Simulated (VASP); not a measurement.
# Cu64Si (a cell with a defect) in VASP: single point with PBE

Aim: the single point of Cu64Si (a cell with a defect) with PBE.

Everything below comes from runs of VASP 6.6.1. Logs are shortened: lines on timing, memory, paths and dates and some standing lists are left out, and cuts for length are marked.

### Step 1. The cell of the first run

The cell holds a defect, 65 atoms: a = 10.268 Å, b = 10.268 Å, c = 10.268 Å, α = 60.00°, β = 60.00°, γ = 60.00°.

### Step 2. Single point, PBE

Contents of INCAR:

```
ALGO = Normal
EDIFF = 1E-6
ENCUT = 520
GGA = PE
ISIF = 2
ISMEAR = 1
LASPH = True
LCHARG = False
LREAL = Auto
LUSENCCL = False
LWAVE = False
NBANDS = 392
NELM = 60
PREC = Accurate
SIGMA = 0.1
```

Contents of KPOINTS:

```
k-points
0
Gamma
  2 2 2
```

Contents of POSCAR:

```
Cu64Si
1.0
    0.0000000000      7.2607001300      7.2607001300
    7.2607001300      0.0000000000      7.2607001300
    7.2607001300      7.2607001300      0.0000000000
Cu Si
64 1
Direct
   -0.0049050366     -0.0012799041      0.0028550966
   -0.0000315397      0.0007091603      0.2445148496
   -0.0055624801      0.0034389934      0.4946491985
    0.0012407206     -0.0025018937      0.7435462701
    0.0106130950      0.2490777015     -0.0127951159
   -0.0028385692      0.2489091916      0.2492694875
   -0.0079685842      0.2517128469      0.4981871493
   -0.0042966931      0.2504576649      0.7445235175
   -0.0059477047      0.4997785937      0.0038158166
   -0.0022580467      0.4990956705      0.2489911396
   -0.0036495792      0.5000364200      0.4938764080
   -0.0232395633      0.5096856272      0.7413906929
    0.0105036014      0.7482131754     -0.0124618148
    0.0026939551      0.7483575830      0.2439135301
   -0.0017360585      0.7523598141      0.4920452485
   -0.0250650759      0.7655398103      0.7416586422
    0.2533832781     -0.0071139145      0.0022186566
    0.2495624344     -0.0088550689      0.2517536832
    0.2438037611      0.0129130798      0.4829279460
    0.2306392593      0.0025669012      0.7671946782
    0.2562806571      0.2309202928      0.0203109889
    0.2482733714      0.2474530648      0.2527588892
    0.2454987767      0.2500275411      0.4901926724
    0.2772882042      0.2126649596      0.7211345196
    0.2565292557      0.4840540082      0.0239142227
    0.2507285754      0.4988312332      0.2555188848
    0.2432059537      0.4955927714      0.5075500205
    0.2162195066      0.6062480093      0.7828537053
    0.2544287695      0.7444926664     -0.0033218560
    0.2492394628      0.7453186198      0.2525709597
    0.2449871181      0.7538726159      0.5002776502
    0.2934894655      0.7986326244      0.7042367690
    0.5039155225     -0.0072682385      0.0014497913
    0.5010657974     -0.0008407591      0.2457395937
    0.4887935649     -0.0036008235      0.5091646031
    0.5080557569     -0.0123060447      0.7524003749
    0.5058698107      0.2447856223     -0.0003242112
    0.5014376623      0.2463560632      0.2488213902
    0.5084431851      0.2468721291      0.4894714609
    0.4902235923      0.2487463285      0.7546193069
    0.5033849952      0.4947064933      0.0036159736
    0.4988130532      0.4962853355      0.2554221999
    0.4865979088      0.5000026767      0.5113120544
    0.4980928058      0.5010492700      0.7529651965
    0.4997281164      0.7441926954      0.0059373062
    0.4994184356      0.7452703463      0.2514059894
    0.5153098094      0.7467201376      0.4826787964
    0.5148549634      0.7418333499      0.7541838117
    0.7540348592     -0.0029835966     -0.0047111159
    0.7469698380     -0.0027878854      0.2509712517
    0.7491478649     -0.0013075874      0.4963854636
    0.7428059834      0.0067761372      0.7471876545
    0.7533970419      0.2472820758     -0.0020520060
    0.7546302563      0.2482157323      0.2432529878
    0.7425477438      0.2524377081      0.4991099254
    0.7454241882      0.2489578784      0.7486832403
    0.7485767767      0.4975380384      0.0007944826
    0.7457198897      0.4985519902      0.2521870436
    0.7465249085      0.4980283492      0.4984576467
    0.7458924626      0.4944600983      0.7483763828
    0.7489334228      0.7480538933      0.0001560456
    0.7575454022      0.7486086607      0.2404254368
    0.7522036997      0.7479435045      0.4969773487
    0.7452231056      0.7507222998      0.7496538078
    0.2069632368      0.4054832106      0.7898511021
```

Potentials or basis: VASP PAW PBE potentials, release 64 (Cu, Si).

Command:

```sh
$ cat potpaw_PBE.64/Cu/POTCAR potpaw_PBE.64/Si/POTCAR > POTCAR
$ mpirun -np 1 vasp_std > vasp.out
```

OUTCAR:

```text
EDIFF = 1E-6
   ENCUT = 520
   GGA = PE
   ISIF = 2
   ISMEAR = 1
   LASPH = True
   LREAL = Auto
   NELM = 60
   PREC = Accurate

 ion  position               nearest neighbor table
   1  0.995  0.999  0.003-  20 2.42   2 2.52  53 2.52  49 2.52  14 2.52  50 2.55   5 2.58  13 2.58
                             8 2.62  17 2.62  29 2.64   4 2.64
   2  1.000  0.001  0.245-   1 2.52  54 2.53  15 2.55  17 2.55  18 2.55   3 2.55   6 2.56  14 2.58
                            51 2.58  50 2.58  30 2.59   5 2.60
   3  0.994  0.003  0.495-  16 2.50   6 2.52  51 2.53  19 2.55   2 2.55   7 2.56  18 2.56   4 2.56
                            31 2.57  55 2.57  15 2.57  52 2.59
   4  0.001  0.997  0.744-  20 2.51  13 2.53  16 2.54   3 2.56  49 2.56   7 2.57   8 2.57  19 2.59
                            52 2.59  56 2.60  32 2.61   1 2.64
   5  0.011  0.249  0.987-   8 2.56  17 2.56   1 2.58  65 2.58   9 2.58  53 2.60   2 2.60  21 2.61
                            12 2.62  57 2.62   6 2.62  54 2.63  24 2.76
   6  0.997  0.249  0.249-  21 2.52   3 2.52  54 2.53   7 2.54   9 2.55   2 2.56  10 2.57  58 2.57
                            22 2.59  55 2.59  18 2.62   5 2.62
   7  0.992  0.252  0.498-  19 2.52  59 2.53   8 2.54   6 2.54  10 2.55  11 2.55  56 2.55  55 2.55
                            23 2.55   3 2.56   4 2.57  22 2.58
   8  0.996  0.250  0.745-  20 2.49  60 2.54   7 2.54  53 2.55  12 2.55  56 2.56   5 2.56  11 2.57
                             4 2.57  23 2.59  24 2.62   1 2.62
   9  0.994  0.500  0.004-  65 2.40  28 2.53  10 2.53  61 2.53  57 2.55   6 2.55  58 2.55  13 2.56
                             5 2.58  16 2.72  25 2.72  21 2.73  12 2.74
  10  0.998  0.499  0.249-  25 2.50  11 2.51  62 2.52   9 2.53   7 2.55  14 2.56   6 2.57  59 2.57
                            58 2.57  22 2.58  13 2.62  26 2.63
  11  0.996  0.500  0.494-  12 2.50  10 2.51  63 2.53  26 2.53   7 2.55  59 2.55  14 2.56  23 2.56
                             8 2.57  27 2.58  15 2.59  60 2.59
  12  0.977  0.510  0.741-  65 2.26  60 2.42  64 2.43  11 2.50  57 2.51  15 2.53   8 2.55  27 2.58
                             5 2.62  16 2.62   9 2.74
  13  0.011  0.748  0.988-  29 2.53   4 2.53   9 2.56  28 2.56   1 2.58  14 2.59  49 2.60  62 2.60
                            10 2.62  61 2.62  16 2.64  25 2.64
  14  0.003  0.748  0.244-   1 2.52  62 2.53  15 2.55  26 2.56  11 2.56  10 2.56  30 2.56  29 2.56
                             2 2.58  63 2.59  50 2.59  13 2.59
  15  0.998  0.752  0.492-  16 2.52  30 2.52  63 2.52  12 2.53  51 2.54   2 2.55  14 2.55   3 2.57
                            27 2.58  31 2.58  11 2.59  64 2.62
  16  0.975  0.766  0.742-  28 2.30  64 2.40  52 2.43   3 2.50  61 2.50  15 2.52   4 2.54  12 2.62
                            31 2.63  13 2.64   9 2.72
  17  0.253  0.993  0.002-  20 2.49  18 2.53  45 2.54   2 2.55  30 2.56  21 2.56   5 2.56  33 2.57
                            29 2.57  36 2.59  24 2.61   1 2.62
  18  0.250  0.991  0.252-  21 2.42  19 2.46  31 2.50  30 2.52  17 2.53  46 2.55   2 2.55   3 2.56
[... 80 lines left out ...]
                             6 2.57  10 2.57  61 2.58  43 2.66
  59  0.747  0.498  0.498-  47 2.47   7 2.53  58 2.53  55 2.54  60 2.54  11 2.55  56 2.56  10 2.57
                            44 2.58  63 2.59  43 2.60  62 2.61
  60  0.746  0.494  0.748-  12 2.42  48 2.46  44 2.49  56 2.52   8 2.54  59 2.54  53 2.55  41 2.56
                            11 2.59  63 2.59  57 2.62  64 2.63
  61  0.749  0.748  0.000-  16 2.50  33 2.51  62 2.52   9 2.53  45 2.55  49 2.56  57 2.57  46 2.57
                            58 2.58  64 2.58  13 2.62  52 2.63
  62  0.758  0.749  0.240-  47 2.49  61 2.52  10 2.52  14 2.53  49 2.53  50 2.55  58 2.57  13 2.60
                            34 2.60  63 2.60  46 2.61  59 2.61
  63  0.752  0.748  0.497-  47 2.52  15 2.52  11 2.53  50 2.54  48 2.54  51 2.56  64 2.57  14 2.59
                            59 2.59  60 2.59  62 2.60  35 2.63
  64  0.745  0.751  0.750-  48 2.39  16 2.40  12 2.43  36 2.43  63 2.57  51 2.57  45 2.58  61 2.58
                            57 2.59  52 2.60  15 2.62  60 2.63
  65  0.207  0.405  0.790-  28 2.07  24 2.10  12 2.26  21 2.26   9 2.40  27 2.45  40 2.46   5 2.58

  LATTYP: Found a face centered cubic cell.
 ALAT       =    14.5214002600

  Lattice vectors:

 A1 = (   0.0000000000,   7.2607001300,   7.2607001300)
 A2 = (   7.2607001300,   0.0000000000,   7.2607001300)
 A3 = (   7.2607001300,   7.2607001300,   0.0000000000)

Analysis of symmetry for initial positions (statically):
=====================================================================
 Subroutine PRICEL returns:
 Original cell was already a primitive cell.

 Routine SETGRP: Setting up the symmetry group for a
 face centered cubic supercell.

 Subroutine GETGRP returns: Found  1 space group operations
 (whereof  1 operations were pure point group operations)
[... 202 lines left out ...]
  0.000000  0.000000  0.500000      1.000000
  0.500000  0.500000  0.500000      1.000000
  0.500000  0.500000  0.000000      1.000000
  0.000000  0.500000  0.500000      1.000000
  0.500000  0.000000  0.500000      1.000000
   k-points           NKPTS =      8   k-points in BZ     NKDIM =      8   number of bands    NBANDS=    392
   number of dos      NEDOS =    301   number of ions     NIONS =     65
   total plane-waves  NPLWV = 512000
   dimension x,y,z NGX =    80 NGY =   80 NGZ =   80
   dimension x,y,z NGXF=   160 NGYF=  160 NGZF=  160
   ions per type =              64   1
   NGX,Y,Z   is equivalent  to a cutoff of  12.95, 12.95, 12.95 a.u.
   NGXF,Y,Z  is equivalent  to a cutoff of  25.90, 25.90, 25.90 a.u.
 SYSTEM =  unknown system
   PREC   = accura    normal or accurate (medium, high low for compatibility)
   ISTART =      0    job   : 0-new  1-cont  2-samecut
   ICHARG =      2    charge: 1-file 2-atom 10-const
   ISPIN  =      1    spin polarized calculation?
   LNONCOLLINEAR =      F non collinear calculations
   LSORBIT =      F    spin-orbit coupling
   LASPH  =      T    aspherical Exc in radial PAW
   ENCUT  =  520.0 eV  38.22 Ry    6.18 a.u.  19.09 19.09 19.09*2*pi/ulx,y,z
   NELM   =     60;   NELMIN=  2; NELMDL= -5     # of ELM steps
   EDIFF  = 0.1E-05   stopping-criterion for ELM
   LREAL  =      T    real-space projection
   EDIFFG = 0.1E-04   stopping-criterion for IOM
   NSW    =      0    number of steps for IOM
   IBRION =     -1    ionic relax: 0-MD 1-quasi-New 2-CG
   NFREE  =      0    steps in history (QN), initial steepest desc. (CG)
   ISIF   =      2    stress and relaxation
   ISYM   =      2    0-nonsym 1-usesym 2-fastsym
   POTIM  = 0.5000    time-step for ionic-motion
   TEBEG  =    0.0;   TEEND  =   0.0 temperature during run
   PSTRESS=    0.0 pullay stress
   NELECT =     708.0000    total number of electrons
   NUPDOWN=      -1.0000    fix difference up-down
   EMIN   =  10.00;   EMAX   =-10.00  energy-range for DOS
   EFERMI =   0.00;   METHOD = LEGACY
   ISMEAR =     1;   SIGMA  =   0.10  broadening in eV -4-tet -1-fermi 0-gaus
   EFERMI_NEDOS =   21; number of points for ismear=-14 and -15
   IALGO  =     38    algorithm
   IMIX   =      4    mixing-type and parameters
     AMIX     =   0.40;   BMIX     =  1.00
     AMIX_MAG =   1.60;   BMIX_MAG =  1.00
  volume/ion in A,a.u.               =      11.78        79.48
  Fermi-wavevector in a.u.,A,eV,Ry     =   1.595012  3.014137 34.614103  2.544065
  Thomas-Fermi vector in A             =   2.692997
   LORBIT       =      0    0 simple, 1 ext, 2 COOP (PROOUT), +10 PAW based schemes
   GGA     = PE    functional components
   LHFCALC =     F    Hartree Fock is set to
   AEXX    =    0.0000 exact exchange contribution
   IVDW    =     0    specifies the selected vdW correction
   LEPSILON=     F    determine dielectric tensor
   LRPA    =     F    only Hartree local field effects (RPA)
 non-spin polarized calculation
 Methfessel and Paxton  Order N= 1 SIGMA  =   0.10
  energy-cutoff  :      520.00
  volume of cell :      765.54
 maximum number of plane-waves:     20678
 NGX is ok and might be reduce to    80

 number of electron     708.0000018 magnetization

 Free energy of the ion-electron system (eV)
  ---------------------------------------------------
  ext. energy  EPLUGINS =         0.00000000
  ---------------------------------------------------
  free energy    TOTEN  =      -239.11045640 eV

  energy without entropy =     -239.10564055  energy(sigma->0) =     -239.10885112

 E-fermi :   7.6621     XC(G=0): -12.7215

 val. band max:        7.6596322568   @ k =   0.0000   0.5000   0.5000
 cond. band min:       7.6674677410   @ k =   0.0000   0.0000   0.5000
 fundamental gap:      0.0078354842
 Fermi energy:         7.6621399146

 k-point     1 :       0.0000    0.0000    0.0000
  band No.  band energies     occupation
      1      -2.6548      2.00000
      2      -1.2306      2.00000
      3       0.2029      2.00000
      4       0.2661      2.00000
      5       0.3372      2.00000
      6       0.3946      2.00000
[... 2941 lines left out ...]
    365       9.5350     -0.00000
    366       9.6270     -0.00000
 [bands above 366 left out]

------------------------ aborting loop because EDIFF is reached ----------------------------------------

  FORCE on cell =-STRESS in cart. coord.  units (eV):
  Direction    XX          YY          ZZ          XY          YZ          ZX
  --------------------------------------------------------------------------------------
  -------------------------------------------------------------------------------------
  Total       27.8695200     28.6037597     28.7881996      0.0404866      0.0682475      7.5510264
  in kB       58.3276627     59.8643409     60.2503523      0.0847336      0.1428340     15.8034197
  external PRESSURE =      59.4807853 kB  Pullay stress =       0.0000000 kB

 VOLUME and BASIS-vectors are now :
 -----------------------------------------------------------------------------
  energy-cutoff  :      520.00
  volume of cell :      765.54
      direct lattice vectors                 reciprocal lattice vectors
     0.000000000  7.260700130  7.260700130    -0.068863882  0.068863882  0.068863882
     7.260700130  0.000000000  7.260700130     0.068863882 -0.068863882  0.068863882
     7.260700130  7.260700130  0.000000000     0.068863882  0.068863882 -0.068863882

 POSITION                                       TOTAL-FORCE (eV/Angst)
 -----------------------------------------------------------------------------------
      7.27214      7.24582     14.47649         0.000721     -0.000080      0.002208
      1.78050      9.03582      7.26562        -0.001089     -0.000363      0.001394
      3.61647     10.81181      7.24528        -0.000798      0.000659     -0.000357
     12.64120      5.40768      7.25154        -0.003469      0.002263     -0.003439
      8.97628      7.24486      1.88554        -0.000637     -0.000416     -0.001482
      3.61713      9.04996      9.04735        -0.000832     -0.000306      0.001304
[... 57 lines left out ...]
     10.89378     10.85385     10.86161         0.000291      0.002529      0.000353
      8.67896      7.23757      4.44679         0.012075      0.003648      0.021066
 -----------------------------------------------------------------------------------
    total drift:                                0.000915     -0.001374      0.000640

  FREE ENERGIE OF THE ION-ELECTRON SYSTEM (eV)
  ---------------------------------------------------
  free  energy   TOTEN  =      -239.1104564017 eV

  energy  without entropy=     -239.1056405460  energy(sigma->0) =     -239.10885112
```

It took 12 min on 1 × NVIDIA H100 80GB with 1 thread of Intel Xeon Platinum 8481C at 2.70GHz (Sapphire Rapids), shared host; peak memory 2.7 GiB.

Results:

* Free energy: -239.1105 eV
* Pressure: 5.9 GPa
* Largest force: 0.035 eV/Å
* Band gap on the k mesh: zero (bands 354 and 355 overlap by 0.42 eV)

Forces in eV/Å, atoms in the order of the input:
```
Cu   0.001  0.000  0.002
Cu  -0.001  0.000  0.001
Cu  -0.001  0.001  0.000
Cu  -0.003  0.002 -0.003
Cu  -0.001  0.000 -0.001
Cu  -0.001  0.000  0.001
Cu   0.002  0.001 -0.001
Cu   0.000  0.001  0.000
Cu   0.011  0.001 -0.006
Cu  -0.001  0.000  0.000
Cu   0.000  0.002  0.001
Cu  -0.006 -0.005 -0.004
Cu  -0.001  0.000  0.000
Cu   0.001  0.000  0.000
Cu   0.000 -0.001  0.001
Cu  -0.005  0.006 -0.005
Cu   0.000 -0.001  0.000
Cu  -0.002  0.000  0.000
Cu  -0.002  0.001 -0.002
Cu   0.022  0.002  0.027
Cu  -0.006  0.007 -0.006
Cu   0.000 -0.002  0.000
Cu   0.004  0.006  0.000
Cu   0.009 -0.004 -0.008
Cu  -0.006 -0.008 -0.005
Cu   0.000 -0.001  0.001
Cu   0.002 -0.002  0.001
Cu  -0.017 -0.006 -0.011
Cu  -0.003 -0.002 -0.004
Cu  -0.001  0.002  0.000
Cu  -0.006  0.000 -0.003
Cu  -0.002  0.000  0.008
Cu   0.000 -0.002  0.001
Cu   0.000  0.000  0.001
Cu   0.000  0.000  0.002
Cu   0.004 -0.006  0.000
Cu   0.000  0.001  0.000
Cu   0.000  0.001 -0.002
Cu   0.000  0.000 -0.002
Cu   0.001  0.003  0.001
Cu  -0.001  0.000  0.000
Cu   0.001  0.000 -0.001
Cu   0.004  0.000 -0.002
Cu  -0.005  0.001 -0.003
Cu   0.001 -0.001 -0.001
Cu   0.003  0.002  0.000
Cu  -0.001  0.000 -0.005
Cu  -0.002 -0.001 -0.001
Cu   0.001  0.000  0.000
Cu   0.002  0.000 -0.003
Cu   0.000  0.000 -0.002
Cu   0.001  0.001  0.001
Cu  -0.001  0.001  0.002
Cu  -0.004  0.000  0.002
Cu   0.001  0.000 -0.001
Cu  -0.001 -0.001  0.000
Cu  -0.001  0.001  0.001
Cu   0.003  0.000 -0.001
Cu   0.002 -0.001  0.000
Cu  -0.002  0.001  0.001
Cu  -0.001  0.000  0.000
Cu  -0.001  0.000  0.004
Cu   0.000  0.001  0.001
Cu   0.000  0.003  0.000
Si   0.012  0.004  0.021
```

Stress tensor (GPa, compression positive):
```
5.83 0.01 1.58
0.01 5.99 0.01
1.58 0.01 6.03
```

Levels at points of the mesh, in eV from the Fermi level:
| k point | band 352 | band 353 | band 354 | band 355 | band 356 | band 357 |
| --- | --- | --- | --- | --- | --- | --- |
| (0.00, 0.00, 0.00) | 0.28 | 0.29 | 0.41 | 0.50 | 0.67 | 0.68 |
| (0.50, 0.00, 0.00) | -0.14 | -0.13 | -0.12 | 0.01 | 0.03 | 0.04 |
| (0.00, 0.50, 0.00) | -0.18 | -0.17 | -0.14 | 0.00 | 0.01 | 0.04 |
| (0.00, 0.00, 0.50) | -0.14 | -0.12 | -0.12 | 0.01 | 0.03 | 0.04 |
| (0.50, 0.50, 0.50) | -0.18 | -0.17 | -0.14 | 0.00 | 0.01 | 0.04 |
| (0.50, 0.50, 0.00) | -0.41 | -0.06 | 0.03 | 0.05 | 0.10 | 0.14 |
| (0.00, 0.50, 0.50) | -0.40 | -0.04 | 0.00 | 0.10 | 0.13 | 0.16 |
| (0.50, 0.00, 0.50) | -0.39 | -0.08 | -0.02 | 0.03 | 0.14 | 0.15 |

Caveat: the k points lie up to 0.37 Å⁻¹ apart.
